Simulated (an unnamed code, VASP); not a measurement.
**Two plane-wave programs on Al4Ni**

```
CELL_PARAMETERS angstrom
2.81684 0.00000 0.00000
-1.40842 2.43945 0.00000
0.00000 0.00000 21.73997
ATOMIC_POSITIONS crystal
Al 0.33333 0.66667 0.67204
Al 0.33333 0.66667 0.89108
Al 0.33333 0.66667 0.10892
Al 0.33333 0.66667 0.32796
Al 0.33333 0.66667 0.50000
Al 0.66667 0.33333 0.77965
Al 0.66667 0.33333 0.00000
Al 0.66667 0.33333 0.22035
Ni 0.66667 0.33333 0.41326
Ni 0.66667 0.33333 0.58674
```

Alike in both runs: task relaxation of cell and atoms; functional PBE; k mesh 18 × 18 × 2; occupations gaussian, width 0.1 eV; no spin polarisation.

|  | VASP | unnamed code |
| --- | --- | --- |
| version | VASP 6.6.1 | unnamed code |
| potentials or method | VASP PAW PBE potentials, release 64 (Al, Ni) | scalar-relativistic, plane waves, PAW |
| plane-wave cutoff (eV) | 600 | 420 |
| valence electrons in the cell | 44 | 60 |

VASP gave:

```
gap on the k mesh at the Fermi level, each at its own relaxed structure (eV)  : none
relaxed volume (Å³/atom)                                                      : 14.97
relaxed length of the cell vector where the two differ most in proportion (Å) : 21.709
```

Estimate the unnamed code's values.

gap on the k mesh at the Fermi level, each at its own relaxed structure (eV): none; relaxed volume (Å³/atom): 14.97; relaxed length of the cell vector where the two differ most in proportion (Å): 21.738.

A gap of «none» marks a metal or a gap that the smearing closes. VASP's potentials hold 44 valence electrons a cell and the unnamed code's 60, so a difference there can come from the potentials and not from the codes.

Cost of the runs:

- unnamed code: 180 s of wall time on 1 thread of an Arm Neoverse V2, started by `dft run input.yaml --threads 1 --pin off --max-ram 2560MiB --backend cpu --events-out ev --progress --plain --runs-dir out`.

Each time is that of a single run on a host shared with other jobs, which can slow it. The unnamed code's time covers its whole relaxation, of 5 steps. The unnamed code was a development build. These times show the scale of the cost.
